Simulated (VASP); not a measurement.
# Ca (Im-3m) in VASP: notebook

Aim: see how the results for Ca move with the level of theory and the settings. Levels: r2SCAN, PBEsol, LDA. Tasks: single point, relaxation of cell and atoms.

Program: VASP 6.6.1. These are calculated values, not measurements. Logs are shortened: lines on timing, memory, paths and dates and some standing lists are left out, and cuts for length are marked.

## (1) The cell of the first run

It takes space group Im-3m (No. 229, cubic). Conventional cell: a = 4.426 Å, b = 4.426 Å, c = 4.426 Å, α = 90.00°, β = 90.00°, γ = 90.00°. Ca (site symmetry m-3m) has 14 Ca at 3.83 to 4.43 Å within 5.0 Å.

This isn't the form of Ca at room conditions, which is fcc.

## (2) Single point, r2SCAN

POSCAR

```
Ca
1.0
   -2.2131263118      2.2131263118      2.2131263118
    2.2131263118     -2.2131263118      2.2131263118
    2.2131263118      2.2131263118     -2.2131263118
Ca
1
Direct
    0.0000000000      0.0000000000      0.0000000000
```

INCAR.step1

```
SYSTEM = Ca
  PREC = Accurate
  ENCUT = 520
  ISMEAR = -1
  SIGMA = 0.02
  LREAL = .False.
  LASPH = .True.
  NELM = 80
  NBANDS = 11
  GGA = PE
  ALGO = Normal
  EDIFF = 1E-4
  LWAVE = .True.
  LCHARG = .False.
```

INCAR.step2

```
SYSTEM = Ca
  PREC = Accurate
  ENCUT = 520
  EDIFF = 1E-7
  ISMEAR = -1
  SIGMA = 0.02
  LREAL = .False.
  LASPH = .True.
  NELM = 80
  ALGO = Normal
  ISIF = 2
  LWAVE = .False.
  LCHARG = .True.
  METAGGA = R2SCAN
  LMIXTAU = .True.
  LELF = .True.
  LVHAR = .True.
  NBANDS = 11
  ISTART = 1
```

KPOINTS

```
regular mesh
0
Gamma
  8 8 8
  0 0 0
```

Potentials or basis: VASP PAW PBE potentials, release 64 (Ca_sv).

Started as:

```bash
> cat potpaw_PBE.64/Ca_sv/POTCAR > POTCAR
> cp INCAR.step1 INCAR
> mpirun -np 1 vasp_std > vasp.out
> cp INCAR.step2 INCAR
> mpirun -np 1 vasp_std > vasp.out
```

OUTCAR:

```text
SYSTEM = Ca
   PREC = Accurate
   ENCUT = 520
   EDIFF = 1E-7
   ISMEAR = -1
   LREAL = .False.
   LASPH = .True.
   NELM = 80
   ISIF = 2
   METAGGA = R2SCAN
   ISTART = 1

 ion  position               nearest neighbor table
   1  0.000  0.000  0.000-

  LATTYP: Found a body centered cubic cell.
 ALAT       =     4.4262526236

  Lattice vectors:

 A1 = (  -2.2131263118,   2.2131263118,   2.2131263118)
 A2 = (   2.2131263118,  -2.2131263118,   2.2131263118)
 A3 = (   2.2131263118,   2.2131263118,  -2.2131263118)

Analysis of symmetry for initial positions (statically):
=====================================================================
 Subroutine PRICEL returns:
 Original cell was already a primitive cell.

 Routine SETGRP: Setting up the symmetry group for a
 body centered cubic supercell.

 Subroutine GETGRP returns: Found 48 space group operations
 (whereof 48 operations were pure point group operations)
 out of a pool of 48 trial point group operations.

The static configuration has the point symmetry O_h .

Analysis of symmetry for dynamics (positions and initial velocities):
=====================================================================
 Subroutine PRICEL returns:
 Original cell was already a primitive cell.

 Routine SETGRP: Setting up the symmetry group for a
 body centered cubic supercell.

 Subroutine GETGRP returns: Found 48 space group operations
 (whereof 48 operations were pure point group operations)
 out of a pool of 48 trial point group operations.

The dynamic configuration has the point symmetry O_h .

 Subroutine INISYM returns: Found 48 space group operations
 (whereof 48 operations are pure point group operations),
 and found     1 'primitive' translations

----------------------------------------------------------------------------------------

                                     Primitive cell

  volume of cell :      43.3589

  direct lattice vectors                    reciprocal lattice vectors
    -2.213126312  2.213126312  2.213126312     0.000000000  0.225924746  0.225924746
     2.213126312 -2.213126312  2.213126312     0.225924746  0.000000000  0.225924746
     2.213126312  2.213126312 -2.213126312     0.225924746  0.225924746  0.000000000

  length of vectors
     3.833247216  3.833247216  3.833247216     0.319505840  0.319505840  0.319505840

  position of ions in fractional coordinates (direct lattice)
     0.000000000  0.000000000  0.000000000

  ion indices of the primitive-cell ions
   primitive index   ion index
                 1           1

----------------------------------------------------------------------------------------

 KPOINTS: regular mesh

Automatic generation of k-mesh.
 Grid dimensions read from file:
 generate k-points for:    8    8    8

 Generating k-lattice:

  Cartesian coordinates                     Fractional coordinates (reciprocal lattice)
     0.000000000  0.028240593  0.028240593     0.125000000  0.000000000  0.000000000
     0.028240593  0.000000000  0.028240593     0.000000000  0.125000000  0.000000000
     0.028240593  0.028240593  0.000000000     0.000000000  0.000000000  0.125000000

  Length of vectors
     0.039938230  0.039938230  0.039938230

  Shift w.r.t. Gamma in fractional coordinates (k-lattice)
     0.000000000  0.000000000  0.000000000

 Subroutine IBZKPT returns following result:
 ===========================================

 Found     29 irreducible k-points:

 Following reciprocal coordinates:
            Coordinates               Weight
  0.000000  0.000000  0.000000      1.000000
  0.125000  0.000000  0.000000     12.000000
  0.250000  0.000000  0.000000     12.000000
  0.375000  0.000000  0.000000     12.000000
  0.500000  0.000000  0.000000      6.000000
  0.125000  0.125000  0.000000     24.000000
[... 16 lines left out ...]
 -0.250000  0.250000  0.250000      6.000000
 -0.375000  0.375000  0.250000     24.000000
 [... further k-points ...]
   k-points           NKPTS =     29   k-points in BZ     NKDIM =     29   number of bands    NBANDS=     11
   number of dos      NEDOS =    301   number of ions     NIONS =      1
   total plane-waves  NPLWV =  27000
   dimension x,y,z NGX =    30 NGY =   30 NGZ =   30
   dimension x,y,z NGXF=    60 NGYF=   60 NGZF=   60
   ions per type =               1
   NGX,Y,Z   is equivalent  to a cutoff of  13.01, 13.01, 13.01 a.u.
   NGXF,Y,Z  is equivalent  to a cutoff of  26.02, 26.02, 26.02 a.u.
 SYSTEM =  Ca
   PREC   = accura    normal or accurate (medium, high low for compatibility)
   ISTART =      1    job   : 0-new  1-cont  2-samecut
   ICHARG =      0    charge: 1-file 2-atom 10-const
   ISPIN  =      1    spin polarized calculation?
   LNONCOLLINEAR =      F non collinear calculations
   LSORBIT =      F    spin-orbit coupling
   LASPH  =      T    aspherical Exc in radial PAW
   ENCUT  =  520.0 eV  38.22 Ry    6.18 a.u.   7.13  7.13  7.13*2*pi/ulx,y,z
   NELM   =     80;   NELMIN=  2; NELMDL=  0     # of ELM steps
   EDIFF  = 0.1E-06   stopping-criterion for ELM
   LREAL  =      F    real-space projection
   EDIFFG = 0.1E-05   stopping-criterion for IOM
   NSW    =      0    number of steps for IOM
   IBRION =     -1    ionic relax: 0-MD 1-quasi-New 2-CG
   NFREE  =      0    steps in history (QN), initial steepest desc. (CG)
   ISIF   =      2    stress and relaxation
   ISYM   =      2    0-nonsym 1-usesym 2-fastsym
   POTIM  = 0.5000    time-step for ionic-motion
   TEBEG  =    0.0;   TEEND  =   0.0 temperature during run
   PSTRESS=    0.0 pullay stress
   NELECT =      10.0000    total number of electrons
   NUPDOWN=      -1.0000    fix difference up-down
   EMIN   =  10.00;   EMAX   =-10.00  energy-range for DOS
   EFERMI =   0.00;   METHOD = LEGACY
   ISMEAR =    -1;   SIGMA  =   0.02  broadening in eV -4-tet -1-fermi 0-gaus
   EFERMI_NEDOS =   21; number of points for ismear=-14 and -15
   IALGO  =     38    algorithm
   IMIX   =      4    mixing-type and parameters
     AMIX     =   0.40;   BMIX     =  1.00
     AMIX_MAG =   1.60;   BMIX_MAG =  1.00
  volume/ion in A,a.u.               =      43.36       292.60
  Fermi-wavevector in a.u.,A,eV,Ry     =   1.003957  1.897204 13.713727  1.007931
  Thomas-Fermi vector in A             =   2.136543
   LORBIT       =      0    0 simple, 1 ext, 2 COOP (PROOUT), +10 PAW based schemes
   METAGGA = R2SCAN    functional components
   LHFCALC =     F    Hartree Fock is set to
   AEXX    =    0.0000 exact exchange contribution
   IVDW    =     0    specifies the selected vdW correction
   LEPSILON=     F    determine dielectric tensor
   LRPA    =     F    only Hartree local field effects (RPA)
 non-spin polarized calculation
  energy-cutoff  :      520.00
  volume of cell :       43.36
 maximum number of plane-waves:      1184
 NGX is ok and might be reduce to    30

 number of electron      10.0000002 magnetization

 Free energy of the ion-electron system (eV)
  ---------------------------------------------------
  ext. energy  EPLUGINS =         0.00000000
  ---------------------------------------------------
  free energy    TOTEN  =        -7.01280296 eV

  energy without entropy =       -7.01029240  energy(sigma->0) =       -7.01154768

 E-fermi :   1.9058     XC(G=0):  -8.1320

 val. band max:        1.9013303850   @ k =   0.5000   0.5000   0.2500
 cond. band min:       1.9475157579   @ k =   0.3750   0.2500  -0.0000
 fundamental gap:      0.0461853728
 Fermi energy:         1.9057780891

 k-point     1 :       0.0000    0.0000    0.0000
  band No.  band energies     occupation
      1     -41.9597      2.00000
      2     -21.9885      2.00000
      3     -21.9885      2.00000
      4     -21.9885      2.00000
      5      -2.3446      2.00000
      6       4.5625      0.00000
      7       4.5625      0.00000
      8       4.5625      0.00000
      9       5.6352      0.00000
     10       5.6352      0.00000
     11      12.5774      0.00000

 k-point     2 :       0.1250    0.0000    0.0000
  band No.  band energies     occupation
      1     -41.9577      2.00000
      2     -22.0085      2.00000
      3     -21.9951      2.00000
      4     -21.9885      2.00000
      5      -2.0538      2.00000
      6       4.3825      0.00000
      7       4.4060      0.00000
      8       4.7766      0.00000
      9       5.4643      0.00000
     10       5.6406      0.00000
     11      12.0510      0.00000

 k-point     3 :       0.2500    0.0000    0.0000
  band No.  band energies     occupation
      1     -41.9528      2.00000
      2     -22.0564      2.00000
      3     -22.0110      2.00000
      4     -21.9884      2.00000
      5      -1.2248      2.00000
      6       3.7122      0.00000
      7       3.9965      0.00000
      8       5.3785      0.00000
      9       5.4485      0.00000
     10       5.6978      0.00000
     11      10.1516      0.00000

 k-point     4 :       0.3750    0.0000    0.0000
  band No.  band energies     occupation
      1     -41.9478      2.00000
      2     -22.1035      2.00000
      3     -22.0267      2.00000
      4     -21.9884      2.00000
      5      -0.0024      2.00000
      6       2.7137      0.00000
      7       3.6616      0.00000
      8       5.5540      0.00000
      9       5.8329      0.00000
     10       6.1969      0.00000
     11       8.3686      0.00000

 k-point     5 :       0.5000    0.0000    0.0000
  band No.  band energies     occupation
      1     -41.9458      2.00000
      2     -22.1228      2.00000
      3     -22.0333      2.00000
      4     -21.9885      2.00000
      5       1.0894      2.00000
      6       1.7801      1.99627
      7       3.5342      0.00000
      8       5.5464      0.00000
      9       5.9213      0.00000
     10       6.6788      0.00000
     11       7.7180      0.00000
[... 211 lines left out ...]
 k-point    21 :      -0.3750   -0.3750    0.1250
  band No.  band energies     occupation
      1     -41.9419      2.00000
      2     -22.0862      2.00000
      3     -22.0861      2.00000
      4     -22.0151      2.00000
      5       2.1096      0.00008
      6       2.1096      0.00007
      7       2.9261      0.00000
      8       5.5710      0.00000
      9       5.5710      0.00000
     10       7.1550      0.00000
     11       7.5654      0.00000

 k-point    22 :       0.2500    0.2500    0.2500
  band No.  band energies     occupation
      1     -41.9450      2.00000
      2     -22.0540      2.00000
      3     -22.0539      2.00000
      4     -22.0539      2.00000
      5       2.3290      0.00000
      6       2.3290      0.00000
      7       2.3291      0.00000
      8       5.9682      0.00000
      9       5.9682      0.00000
     10       6.0476      0.00000
     11       8.1354      0.00000

 k-point    23 :      -0.2500    0.2500    0.2500
  band No.  band energies     occupation
      1     -41.9466      2.00000
      2     -22.0582      2.00000
      3     -22.0351      2.00000
      4     -22.0351      2.00000
      5      -0.2171      2.00000
      6       3.5762      0.00000
      7       4.3572      0.00000
      8       4.3572      0.00000
      9       5.4379      0.00000
     10       5.8385      0.00000
     11      10.4519      0.00000

 k-point    24 :      -0.3750    0.3750    0.2500
  band No.  band energies     occupation
      1     -41.9423      2.00000
      2     -22.0885      2.00000
      3     -22.0521      2.00000
      4     -22.0385      2.00000
      5       0.8425      2.00000
      6       2.7979      0.00000
      7       4.3348      0.00000
      8       4.5285      0.00000
      9       5.6897      0.00000
     10       6.0547      0.00000
     11       8.5896      0.00000

 [... further k-points ...]

------------------------ aborting loop because EDIFF is reached ----------------------------------------

  FORCE on cell =-STRESS in cart. coord.  units (eV):
  Direction    XX          YY          ZZ          XY          YZ          ZX
  --------------------------------------------------------------------------------------
  -------------------------------------------------------------------------------------
  Total        0.0156807      0.0156807      0.0156807      0.0000000      0.0000000     -0.0000000
  in kB        0.5794236      0.5794236      0.5794236      0.0000000      0.0000000     -0.0000000
  external PRESSURE =       0.5794236 kB  Pullay stress =       0.0000000 kB

 VOLUME and BASIS-vectors are now :
 -----------------------------------------------------------------------------
  energy-cutoff  :      520.00
  volume of cell :       43.36
      direct lattice vectors                 reciprocal lattice vectors
    -2.213126312  2.213126312  2.213126312     0.000000000  0.225924746  0.225924746
     2.213126312 -2.213126312  2.213126312     0.225924746  0.000000000  0.225924746
     2.213126312  2.213126312 -2.213126312     0.225924746  0.225924746  0.000000000

 POSITION                                       TOTAL-FORCE (eV/Angst)
 -----------------------------------------------------------------------------------
      0.00000      0.00000      0.00000         0.000000      0.000000      0.000000
 -----------------------------------------------------------------------------------
    total drift:                               -0.000000     -0.000000      0.000000

  FREE ENERGIE OF THE ION-ELECTRON SYSTEM (eV)
  ---------------------------------------------------
  free  energy   TOTEN  =        -7.0128029568 eV

  energy  without entropy=       -7.0102924036  energy(sigma->0) =       -7.01154768
```

Run time: 35 s. Hardware: 1 thread of Intel Xeon Platinum 8488C (Sapphire Rapids), shared host; peak memory 0.17 GiB.

What came out:

```
Free energy            : -7.0128 eV
Pressure               : 0.1 GPa
Band gap on the k mesh : zero (bands 5 and 6 overlap by 0.55 eV)
```

Caveat: the PAW data sets were made with another functional, which shifts forces and pressure a little.

## (3) Relaxation of cell and atoms, PBEsol

This run uses another cell than the first one, of 42.12 Å³/atom.

INCAR

```
ALGO = Normal
EDIFF = 1E-6
EDIFFG = -0.005
ENCUT = 600
GGA = PS
IBRION = 2
ISIF = 3
ISMEAR = -1
LASPH = T
LCHARG = F
LREAL = F
LWAVE = F
NELM = 60
NSW = 80
PREC = Accurate
SIGMA = 0.02
```

KPOINTS

```
k-points
0
Gamma
  8 8 8
```

POSCAR

```
Ca
1.0
   -2.1917583846      2.1917583846      2.1917583846
    2.1917583846     -2.1917583846      2.1917583846
    2.1917583846      2.1917583846     -2.1917583846
Ca
1
Direct
    0.0000000000      0.0000000000      0.0000000000
```

Potentials or basis: VASP PAW PBE potentials, release 64 (Ca_sv).

Started as:

```bash
> cat potpaw_PBE.64/Ca_sv/POTCAR > POTCAR
> mpirun -np 1 vasp_std > vasp.out
```

Run time: 26 s. Hardware: 1 thread of Intel Xeon Platinum 8488C (Sapphire Rapids), shared host; peak memory 0.18 GiB.

It converged, with:

```yaml
Free_energy: -2.1172 eV
Relaxed_volume: 40.29 Å³/atom
Relaxed_cell: a = 3.740 Å, b = 3.740 Å, c = 3.740 Å, α = 109.47°, β = 109.47°, γ = 109.47°
Space_group_after_relaxing_to_0.1_Å: Im-3m (No. 229)
Energy_gained_by_relaxing: 3.6 meV/atom
Ionic_steps: 4
Pressure_after_relaxing: 0.0 GPa
Band_gap_on_the_k_mesh: zero (bands 5 and 6 overlap by 0.37 eV)
```

Step by step:
```
step  energy change (eV)  largest force (eV/Å)  pressure (GPa)  volume (Å³)
   1              0.0000                0.0000           -0.64        42.12
   2             -0.0029                0.0000           -0.28        41.10
   3             -0.0036                0.0000            0.06        40.11
   4             -0.0036                0.0000            0.00        40.29
```

Final structure:
```
CELL_PARAMETERS angstrom
-2.15956 2.15956 2.15956
2.15956 -2.15956 2.15956
2.15956 2.15956 -2.15956
ATOMIC_POSITIONS crystal
Ca 0.00000 0.00000 0.00000
```

Levels at points of the mesh, in eV from the Fermi level:
```tsv
k point	band 3	band 4	band 5	band 6	band 7	band 8
(0.00, 0.00, 0.00)	-22.73	-22.73	-4.15	2.36	2.36	2.36
(0.50, 0.00, 0.00)	-22.79	-22.73	-0.94	0.03	1.35	3.39
(0.50, 0.50, 0.50)	-22.85	-22.85	0.00	0.00	4.11	4.11
```

Caveat: the PAW data sets were made with another functional, which shifts forces and pressure a little.

## (4) Relaxation of cell and atoms, LDA

This run uses another cell than the first one, of 42.12 Å³/atom.

INCAR

```
SYSTEM = Ca
PREC = Accurate
ENCUT = 600
EDIFF = 1E-6
ISMEAR = -1
SIGMA = 0.02
LREAL = .False.
LASPH = .True.
NELM = 60
ALGO = Normal
ISIF = 3
LWAVE = .False.
LCHARG = .False.
IBRION = 2
NSW = 80
EDIFFG = -0.005
```

KPOINTS

```
Automatic mesh
0
Gamma
  8 8 8
  0 0 0
```

POSCAR is that of step 3.

Potentials or basis: VASP PAW LDA potentials, release 64 (Ca_sv).

Started as:

```bash
> cat potpaw_LDA.64/Ca_sv/POTCAR > POTCAR
> mpirun -np 1 vasp_std > vasp.out
```

It took 24 s on 1 thread of Intel Xeon Platinum 8488C (Sapphire Rapids), shared host; peak memory 0.16 GiB.

It converged, with:

```
Free energy                           : -2.1968 eV
Relaxed volume                        : 37.47 Å³/atom
Relaxed cell                          : a = 3.651 Å, b = 3.651 Å, c = 3.651 Å, α = 109.47°, β = 109.47°, γ = 109.47°
Space group after relaxing (to 0.1 Å) : Im-3m (No. 229)
Energy gained by relaxing             : 29.1 meV/atom
Ionic steps                           : 4
Pressure after relaxing               : 0.0 GPa
Band gap on the k mesh                : zero (bands 5 and 6 overlap by 0.48 eV)
```

Step by step:
```tsv
step	energy change (eV)	largest force (eV/Å)	pressure (GPa)	volume (Å³)
1	0.0000	0.0000	-1.81	42.12
2	-0.0241	0.0000	-0.85	39.28
3	-0.0291	0.0000	-0.08	37.62
4	-0.0291	0.0000	0.00	37.47
```

Final structure:
```yaml
crystal:
  lattice:
    - [-2.10798, 2.10798, 2.10798]
    - [2.10798, -2.10798, 2.10798]
    - [2.10798, 2.10798, -2.10798]
  atoms:
    - { symbol: Ca, position: [0.00000, 0.00000, 0.00000] }
```

Levels at points of the mesh, in eV from the Fermi level:
```
           k point  band 3  band 4  band 5  band 6  band 7  band 8
(0.00, 0.00, 0.00)  -22.46  -22.46   -4.24    2.37    2.37    2.37
(0.50, 0.00, 0.00)  -22.54  -22.46   -0.99    0.20    1.30    3.49
(0.50, 0.50, 0.50)  -22.62  -22.62   -0.10   -0.10    4.46    4.46
```

LDA usually gives volumes a few per cent too small. Zero-point motion and thermal expansion aren't in these numbers.

## (5) Overview

```csv
task,level,potentials or basis,cell,cutoff (eV),gap on the mesh (eV),pressure (GPa),relaxed volume (Å³/atom)
single point,r2SCAN,"VASP PAW PBE potentials, release 64 (Ca_sv)","a = 3.833 Å, angles 109.5°, 1 atom",520,none,0.1,-
relaxation of cell and atoms,PBEsol,"VASP PAW PBE potentials, release 64 (Ca_sv)","relaxed from a = 3.796 Å, angles 109.5°, 1 atom",600,none,0.0,40.29
relaxation of cell and atoms,LDA,"VASP PAW LDA potentials, release 64 (Ca_sv)","relaxed from a = 3.796 Å, angles 109.5°, 1 atom",600,none,0.0,37.47
```

Alike in all rows: no spin polarisation; k mesh 8 × 8 × 8; smearing fermi-dirac 0.02 eV.

Caveats: the PAW data sets were made with another functional, which shifts forces and pressure a little (at least some runs).

Total energies depend on the potentials used, so only differences within one code and one set of settings carry meaning.

The gap in the log of VASP goes by the Fermi energy; the results here count the filled bands.